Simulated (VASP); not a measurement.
# MgS (Immm) in VASP: notebook

MgS is run at these levels: PBEsol; tasks: relaxation of the atoms.

Program: VASP 6.6.1. These are calculated values, not measurements. Logs are shortened: lines on timing, memory, paths and dates and some standing lists are left out, and cuts for length are marked.

### 1 The cell of the first run

It takes space group Immm (No. 71, orthorhombic). Conventional cell: a = 3.628 Å, b = 3.673 Å, c = 5.193 Å, α = 90.00°, β = 90.00°, γ = 90.00°. Mg (site symmetry mmm) has 6 S at 2.58 to 2.60 Å within 3.4 Å. Within 3.4 Å of S (site symmetry mmm) lie 6 Mg at 2.58 to 2.60 Å.

### 2 Relaxation of the atoms, PBEsol (strained cell)

INCAR reads:

```
PREC = Accurate
ENCUT = 520
EDIFF = 1E-7
ISMEAR = 0
SIGMA = 0.02
LREAL = False
LASPH = True
NELM = 120
ALGO = Normal
ISIF = 2
LWAVE = False
LCHARG = False
GGA = PS
IBRION = 2
NSW = 60
EDIFFG = -0.002
GGA_COMPAT = False
NELMIN = 4
```

KPOINTS reads:

```
Automatic mesh
0
Gamma
  6 6 6
```

POSCAR reads:

```
MgS
1.0
   -0.0158109662      2.5811089056      2.5964093269
    2.5811089056     -0.0158109662      2.5964093269
    2.5652979395      2.5652979395      0.0000000000
Mg S
1 1
Direct
    0.0000000000      0.0000000000      0.0000000000
    0.5000000000      0.5000000000      0.5000000000
```

Potentials or basis: VASP PAW PBE potentials, release 64 (Mg, S).

Started as:

```bash
cat potpaw_PBE.64/Mg/POTCAR potpaw_PBE.64/S/POTCAR > POTCAR
mpirun -np 1 vasp_std > vasp.out
```

OUTCAR:

```text
PREC = Accurate
   ENCUT = 520
   EDIFF = 1E-7
   ISMEAR = 0
   LREAL = False
   LASPH = True
   NELM = 120
   ISIF = 2
   GGA = PS
   IBRION = 2
   NSW = 60
   EDIFFG = -0.002
   NELMIN = 4

 ion  position               nearest neighbor table
   1  0.000  0.000  0.000-   2 2.58   2 2.58   2 2.58   2 2.58   2 2.60   2 2.60
   2  0.500  0.500  0.500-   1 2.58   1 2.58   1 2.58   1 2.58   1 2.60   1 2.60

  LATTYP: Found a body centered orthorhombic cell.
 ALAT       =     3.6278791376
 B/A-ratio  =     1.0123268069
 C/A-ratio  =     1.4313648434

  Lattice vectors:

 A1 = (   0.0158109662,  -2.5811089056,  -2.5964093269)
 A2 = (  -0.0158109661,   2.5811089057,  -2.5964093269)
 A3 = (   2.5811089056,  -0.0158109662,   2.5964093269)

Analysis of symmetry for initial positions (statically):
=====================================================================
 Subroutine PRICEL returns:
 Original cell was already a primitive cell.

 Routine SETGRP: Setting up the symmetry group for a
 body centered orthorhombic supercell.

 Subroutine GETGRP returns: Found  8 space group operations
 (whereof  8 operations were pure point group operations)
 out of a pool of  8 trial point group operations.

The static configuration has the point symmetry D_2h.

Analysis of symmetry for dynamics (positions and initial velocities):
=====================================================================
 Subroutine PRICEL returns:
 Original cell was already a primitive cell.

 Routine SETGRP: Setting up the symmetry group for a
 body centered orthorhombic supercell.

 Subroutine GETGRP returns: Found  8 space group operations
 (whereof  8 operations were pure point group operations)
 out of a pool of  8 trial point group operations.

The dynamic configuration has the point symmetry D_2h.

 Subroutine INISYM returns: Found  8 space group operations
 (whereof  8 operations are pure point group operations),
 and found     1 'primitive' translations

----------------------------------------------------------------------------------------

                                     Primitive cell

  volume of cell :      34.5939

  direct lattice vectors                    reciprocal lattice vectors
    -0.015810966  2.581108906  2.596409327    -0.192535783  0.192535783  0.192573642
     2.581108906 -0.015810966  2.596409327     0.192535783 -0.192535783  0.192573642
     2.565297940  2.565297940  0.000000000     0.194909134  0.194909134 -0.192573642

  length of vectors
     3.661108379  3.661108379  3.627879138     0.333503617  0.333503617  0.336249533

  position of ions in fractional coordinates (direct lattice)
     0.000000000  0.000000000  0.000000000
     0.500000000  0.500000000  0.500000000

  ion indices of the primitive-cell ions
   primitive index   ion index
                 1           1
                 2           2

----------------------------------------------------------------------------------------

 KPOINTS: Automatic mesh

Automatic generation of k-mesh.
 Grid dimensions read from file:
 generate k-points for:    6    6    6

 Generating k-lattice:

  Cartesian coordinates                     Fractional coordinates (reciprocal lattice)
    -0.032089297  0.032089297  0.032095607     0.166666667 -0.000000000  0.000000000
     0.032089297 -0.032089297  0.032095607    -0.000000000  0.166666667  0.000000000
     0.032484856  0.032484856 -0.032095607     0.000000000  0.000000000  0.166666667

  Length of vectors
     0.055583936  0.055583936  0.056041589

  Shift w.r.t. Gamma in fractional coordinates (k-lattice)
     0.000000000  0.000000000  0.000000000

 Subroutine IBZKPT returns following result:
 ===========================================

 Found     46 irreducible k-points:

 Following reciprocal coordinates:
            Coordinates               Weight
  0.000000  0.000000  0.000000      1.000000
  0.166667  0.000000  0.000000      4.000000
  0.333333 -0.000000  0.000000      4.000000
  0.500000  0.000000  0.000000      2.000000
  0.166667  0.166667  0.000000      2.000000
  0.333333  0.166667  0.000000      4.000000
[... 16 lines left out ...]
 -0.166667  0.333333  0.166667      4.000000
  0.500000  0.500000  0.166667      4.000000
 [... further k-points ...]
   k-points           NKPTS =     46   k-points in BZ     NKDIM =     46   number of bands    NBANDS=      8
   number of dos      NEDOS =    301   number of ions     NIONS =      2
   total plane-waves  NPLWV =  21952
   dimension x,y,z NGX =    28 NGY =   28 NGZ =   28
   dimension x,y,z NGXF=    56 NGYF=   56 NGZF=   56
   ions per type =               1   1
   NGX,Y,Z   is equivalent  to a cutoff of  12.71, 12.71, 12.83 a.u.
   NGXF,Y,Z  is equivalent  to a cutoff of  25.43, 25.43, 25.66 a.u.
 SYSTEM =  unknown system
   PREC   = accura    normal or accurate (medium, high low for compatibility)
   ISTART =      0    job   : 0-new  1-cont  2-samecut
   ICHARG =      2    charge: 1-file 2-atom 10-const
   ISPIN  =      1    spin polarized calculation?
   LNONCOLLINEAR =      F non collinear calculations
   LSORBIT =      F    spin-orbit coupling
   LASPH  =      T    aspherical Exc in radial PAW
   ENCUT  =  520.0 eV  38.22 Ry    6.18 a.u.   6.81  6.81  6.75*2*pi/ulx,y,z
   NELM   =    120;   NELMIN=  4; NELMDL= -5     # of ELM steps
   EDIFF  = 0.1E-06   stopping-criterion for ELM
   LREAL  =      F    real-space projection
   EDIFFG = -.2E-02   stopping-criterion for IOM
   NSW    =     60    number of steps for IOM
   IBRION =      2    ionic relax: 0-MD 1-quasi-New 2-CG
   NFREE  =      1    steps in history (QN), initial steepest desc. (CG)
   ISIF   =      2    stress and relaxation
   ISYM   =      2    0-nonsym 1-usesym 2-fastsym
   POTIM  = 0.5000    time-step for ionic-motion
   TEBEG  =    0.0;   TEEND  =   0.0 temperature during run
   PSTRESS=    0.0 pullay stress
   NELECT =       8.0000    total number of electrons
   NUPDOWN=      -1.0000    fix difference up-down
   EMIN   =  10.00;   EMAX   =-10.00  energy-range for DOS
   EFERMI =   0.00;   METHOD = LEGACY
   ISMEAR =     0;   SIGMA  =   0.02  broadening in eV -4-tet -1-fermi 0-gaus
   EFERMI_NEDOS =   21; number of points for ismear=-14 and -15
   IALGO  =     38    algorithm
   IMIX   =      4    mixing-type and parameters
     AMIX     =   0.40;   BMIX     =  1.00
     AMIX_MAG =   1.60;   BMIX_MAG =  1.00
  volume/ion in A,a.u.               =      17.30       116.73
  Fermi-wavevector in a.u.,A,eV,Ry     =   1.004859  1.898908 13.738360  1.009741
  Thomas-Fermi vector in A             =   2.137501
   LORBIT       =      0    0 simple, 1 ext, 2 COOP (PROOUT), +10 PAW based schemes
   GGA     = PS    functional components
   LHFCALC =     F    Hartree Fock is set to
   AEXX    =    0.0000 exact exchange contribution
   IVDW    =     0    specifies the selected vdW correction
   LEPSILON=     F    determine dielectric tensor
   LRPA    =     F    only Hartree local field effects (RPA)
 conjugate gradient relaxation of ions
 non-spin polarized calculation
 Gauss-broadening in eV      SIGMA  =   0.02
  energy-cutoff  :      520.00
  volume of cell :       34.59
 maximum number of plane-waves:       942
   NGX = 13   NGY = 13   NGZ = 13

 number of electron       7.9999999 magnetization

 Free energy of the ion-electron system (eV)
  ---------------------------------------------------
  ext. energy  EPLUGINS =         0.00000000
  ---------------------------------------------------
  free energy    TOTEN  =        -9.07072968 eV

  energy without entropy =       -9.07072968  energy(sigma->0) =       -9.07072968

 E-fermi :   3.9867     XC(G=0):  -9.9102

 val. band max:        3.8892321427   @ k =   0.0000   0.0000   0.0000
 cond. band min:       6.5681986791   @ k =   0.5000  -0.0000   0.5000
 fundamental gap:      2.6789665364
 Fermi energy:         3.9866503451

 k-point     1 :       0.0000    0.0000    0.0000
  band No.  band energies     occupation
      1      -8.9479      2.00000
      2       3.7739      2.00000
      3       3.8559      2.00000
      4       3.8892      2.00000
      5       7.5700      0.00000
      6      11.5958      0.00000
      7      11.6421      0.00000
      8      11.8079      0.00000

 k-point     2 :       0.1667    0.0000    0.0000
  band No.  band energies     occupation
      1      -8.6763      2.00000
      2       2.1233      2.00000
      3       3.6524      2.00000
      4       3.7154      2.00000
      5       8.6670      0.00000
      6      11.3662      0.00000
      7      11.9206      0.00000
      8      12.0845      0.00000

 k-point     3 :       0.3333   -0.0000    0.0000
  band No.  band energies     occupation
      1      -8.0170      2.00000
      2      -0.1505      2.00000
      3       3.3478      2.00000
      4       3.4147      2.00000
      5       8.5542      0.00000
      6      11.0915      0.00000
      7      11.2346      0.00000
      8      13.2420      0.00000

 k-point     4 :       0.5000    0.0000    0.0000
  band No.  band energies     occupation
      1      -7.5918      2.00000
      2      -1.1726      2.00000
      3       3.2144      2.00000
      4       3.2824      2.00000
      5       8.3049      0.00000
      6      10.6637      0.00000
      7      10.8075      0.00000
      8      14.1112      0.00000

 k-point     5 :       0.1667    0.1667    0.0000
  band No.  band energies     occupation
      1      -8.5877      2.00000
      2       2.2743      2.00000
      3       3.2183      2.00000
      4       3.3516      2.00000
      5       9.2011      0.00000
      6      10.1841      0.00000
      7      11.6661      0.00000
      8      12.7961      0.00000
[... 177 lines left out ...]
 k-point    22 :      -0.3333    0.3333    0.1667
  band No.  band energies     occupation
      1      -7.2666      2.00000
      2      -0.2478      2.00000
      3       1.0215      2.00000
      4       2.2054      2.00000
      5       9.2087      0.00000
      6      10.5808      0.00000
      7      12.4415      0.00000
      8      12.7339      0.00000

 k-point    23 :      -0.1667    0.3333    0.1667
  band No.  band energies     occupation
      1      -7.5588      2.00000
      2       0.0117      2.00000
      3       1.5419      2.00000
      4       2.5735      2.00000
      5       9.1635      0.00000
      6      10.3603      0.00000
      7      11.2335      0.00000
      8      13.7260      0.00000

 k-point    24 :       0.5000    0.5000    0.1667
  band No.  band energies     occupation
      1      -7.3061      2.00000
      2      -0.2072      2.00000
      3       1.4694      2.00000
      4       2.2655      2.00000
      5       7.4369      0.00000
      6       9.4520      0.00000
      7      13.8601      0.00000
      8      14.1065      0.00000

 [... further k-points ...]

------------------------ aborting loop because EDIFF is reached ----------------------------------------

  FORCE on cell =-STRESS in cart. coord.  units (eV):
  Direction    XX          YY          ZZ          XY          YZ          ZX
  --------------------------------------------------------------------------------------
  -------------------------------------------------------------------------------------
  Total        0.1103689      0.1103689     -0.0375868      0.1461678      0.0000000      0.0000000
  in kB        5.1116090      5.1116090     -1.7407907      6.7695985      0.0000000      0.0000000
  external PRESSURE =       2.8274758 kB  Pullay stress =       0.0000000 kB

 VOLUME and BASIS-vectors are now :
 -----------------------------------------------------------------------------
  energy-cutoff  :      520.00
  volume of cell :       34.59
      direct lattice vectors                 reciprocal lattice vectors
    -0.015810966  2.581108906  2.596409327    -0.192535783  0.192535783  0.192573642
     2.581108906 -0.015810966  2.596409327     0.192535783 -0.192535783  0.192573642
     2.565297940  2.565297940  0.000000000     0.194909134  0.194909134 -0.192573642

 POSITION                                       TOTAL-FORCE (eV/Angst)
 -----------------------------------------------------------------------------------
      0.00000      0.00000      0.00000        -0.000000      0.000000      0.000000
      2.56530      2.56530      2.59641         0.000000     -0.000000     -0.000000
 -----------------------------------------------------------------------------------
    total drift:                                0.000000      0.000000      0.000000

  FREE ENERGIE OF THE ION-ELECTRON SYSTEM (eV)
  ---------------------------------------------------
  free  energy   TOTEN  =        -9.0707296823 eV

  energy  without entropy=       -9.0707296823  energy(sigma->0) =       -9.07072968

 reached required accuracy - stopping structural energy minimisation
```

Run time: 20 s. Hardware: 1 thread of Intel Xeon 8481C, shared host; peak memory 0.16 GiB.

Results:

- Free energy: -9.0707 eV
- Pressure after relaxing: 0.3 GPa
- Band gap on the k mesh: 2.68 eV (least direct gap 3.68 eV)

Final structure:
```xyz
2
Lattice="-0.0158 2.5811 2.5964 2.5811 -0.0158 2.5964 2.5653 2.5653 0.0000" Properties=species:S:1:pos:R:3 pbc="T T T"
Mg    0.0000    0.0000    0.0000
S     2.5653    2.5653    2.5964
```

Caveat: the cell differs from its parent crystal (strained cell); the PAW data sets were made with another functional, which shifts forces and pressure a little. A k mesh can miss the band edges.

### 3 Relaxation of the atoms, PBEsol (strained cell)

INCAR reads:

```
PREC = Accurate
ENCUT = 520
EDIFF = 1E-7
ISMEAR = 0
SIGMA = 0.02
LREAL = F
LASPH = T
NELM = 120
ALGO = Normal
ISIF = 2
LWAVE = F
LCHARG = F
GGA = PS
IBRION = 2
NSW = 60
EDIFFG = -0.002
GGA_COMPAT = F
NELMIN = 4
```

KPOINTS reads:

```
regular mesh
0
Gamma
  6 6 6
```

POSCAR reads:

```
MgS
1.0
   -0.0159616870      2.5812596265      2.5965822274
    2.5812596265     -0.0159616870      2.5965822274
    2.5652979395      2.5652979395      0.0000000000
Mg S
1 1
Direct
    0.0000000000      0.0000000000      0.0000000000
    0.5000000000      0.5000000000      0.5000000000
```

Potentials or basis: VASP PAW PBE potentials, release 64 (Mg, S).

Started as:

```bash
cat potpaw_PBE.64/Mg/POTCAR potpaw_PBE.64/S/POTCAR > POTCAR
mpirun -np 1 vasp_std > vasp.out
```

Wall time 20 s (1 thread of Intel Xeon 8481C, shared host); peak memory 0.16 GiB.

The run converged. Its results:

* Free energy: -9.0707 eV
* Pressure after relaxing: 0.3 GPa
* Band gap on the k mesh: 2.68 eV (least direct gap 3.68 eV)

Stress tensor (GPa, compression positive):
```
 0.50  0.68  0.00
 0.68  0.50  0.00
 0.00  0.00 -0.19
```

Final structure:
```xyz
2
Lattice="-0.0160 2.5813 2.5966 2.5813 -0.0160 2.5966 2.5653 2.5653 0.0000" Properties=species:S:1:pos:R:3 pbc="T T T"
Mg    0.0000    0.0000    0.0000
S     2.5653    2.5653    2.5966
```

Levels at points of the mesh, in eV from the valence-band top:
| k point | band 1 | band 2 | band 3 | band 4 | band 5 | band 6 | band 7 | band 8 |
| --- | --- | --- | --- | --- | --- | --- | --- | --- |
| (0.00, 0.00, 0.00) | -12.84 | -0.12 | -0.03 | 0.00 | 3.68 | 7.71 | 7.75 | 7.92 |
| (0.50, 0.00, 0.00) | -11.48 | -5.06 | -0.68 | -0.61 | 4.42 | 6.77 | 6.92 | 10.22 |
| (0.50, 0.50, 0.00) | -11.09 | -4.41 | -1.86 | -1.70 | 2.70 | 4.16 | 11.95 | 12.81 |
| (0.00, 0.00, 0.50) | -11.45 | -5.02 | -0.71 | -0.68 | 4.33 | 6.74 | 6.75 | 10.19 |
| (0.50, 0.00, 0.50) | -11.06 | -4.40 | -1.83 | -1.78 | 2.68 | 4.13 | 12.00 | 12.82 |

Caveat: the cell differs from its parent crystal (strained cell); the PAW data sets were made with another functional, which shifts forces and pressure a little. A k mesh can miss the band edges.
